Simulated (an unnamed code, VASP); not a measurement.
CaGaSnH in VASP and in the unnamed code

INCAR

```
SYSTEM = CaGaSnH
  ALGO = Normal
  EDIFF = 1E-8
  ENCUT = 400
  GGA_COMPAT = .False.
  ISIF = 2
  ISMEAR = -1
  LASPH = .True.
  LCHARG = .False.
  LEFG = .True.
  LREAL = .False.
  LWAVE = .False.
  NBANDS = 27
  NELM = 120
  PREC = Accurate
  SIGMA = 0.02
```

File KPOINTS:

```
k-points
0
Gamma
  8 8 6
  0 0 0
```

The input POSCAR:

```
CaGaSnH
1.0
    4.3851980078      0.0219259900      0.0219259900
   -2.1736105395      3.7867298804      0.0080254694
    0.0248395000      0.0248395000      4.9679000000
Ca Ga Sn H
1 1 1 1
Direct
    0.3333333333      0.6666666667      0.0000000000
    0.0000000000      0.0000000000      0.6164000000
    0.6666666667      0.3333333333      0.4465000000
    0.0000000000      0.0000000000      0.9640000000
```

Input for the unnamed code:

```yaml
crystal:
  lattice:
    - [4.3851980078, 0.02192599, 0.02192599]
    - [-2.1736105395, 3.7867298804, 0.0080254694]
    - [0.0248395, 0.0248395, 4.9679]
  atoms:
    - { symbol: Ca, position: [0.3333333333, 0.6666666667, 0.0] }
    - { symbol: Ga, position: [0.0, 0.0, 0.6164] }
    - { symbol: Sn, position: [0.6666666667, 0.3333333333, 0.4465] }
    - { symbol: H, position: [0.0, 0.0, 0.964] }
kpoints:
  mp_grid: { grid: [8, 8, 6] }
scf:
  occupations: { method: fermi_dirac, width: 0.02 }
hamiltonian:
  xc: lda
  pseudopotentials: { kind: paw }
output:
  forces: true
  stress: true
  eigenvalues: true
  efg: { contact_densities: true }
```

Change from the starting cell: equal xy, yz and zx shear strains of +1 %, PAW files.

Alike in both runs: task electric field gradients; functional LDA; k mesh 8 × 8 × 6; occupations fermi-dirac, width 0.02 eV; no spin polarisation.

|  | VASP | unnamed code |
| --- | --- | --- |
| version | VASP 6.6.1 | unnamed code |
| potentials or method | VASP PAW LDA potentials, release 64 (Ca_sv, Ga_d, Sn_d, H) | PAW with the unnamed code's default frozen-core files, scalar-relativistic |
| plane-wave cutoff (eV) | 400 | 420 |
| valence electrons in the cell | 38 | 38 |

The unnamed code gave:

| Quantity | Value |
| --- | --- |
| rms of the force components (eV/Å) | 0.045 |
| size of Vzz on the site where it differs most (V/Å²) | 79.4 |

Task: Which values does VASP return?

Result: rms of the force components (eV/Å): 0.043; size of Vzz on the site where it differs most (V/Å²): 71.3.

LDA's correlation is that of Perdew and Zunger in VASP and of Perdew and Wang (1992) in the unnamed code. Atom by atom the forces differ by 0.004 eV/Å (rms over components).

Time and hardware:

|  | VASP | unnamed code |
| --- | --- | --- |
| wall time | not given | 36 s |
| run on | 1 core | 1 thread |
| processor | Intel Xeon 8259CL | Arm Neoverse V2 |
| launch command | `mpirun -np 1 vasp_std > vasp.out` | `dft run input.yaml --threads 1 --pin off --max-ram 4096MiB --backend cpu --events-out ev --progress --plain --runs-dir out` |

Each time is that of a single run on a shared host, so it is rough. A run may also have computed things that aren't shown. The unnamed code was a development build. These times show the scale of the cost.
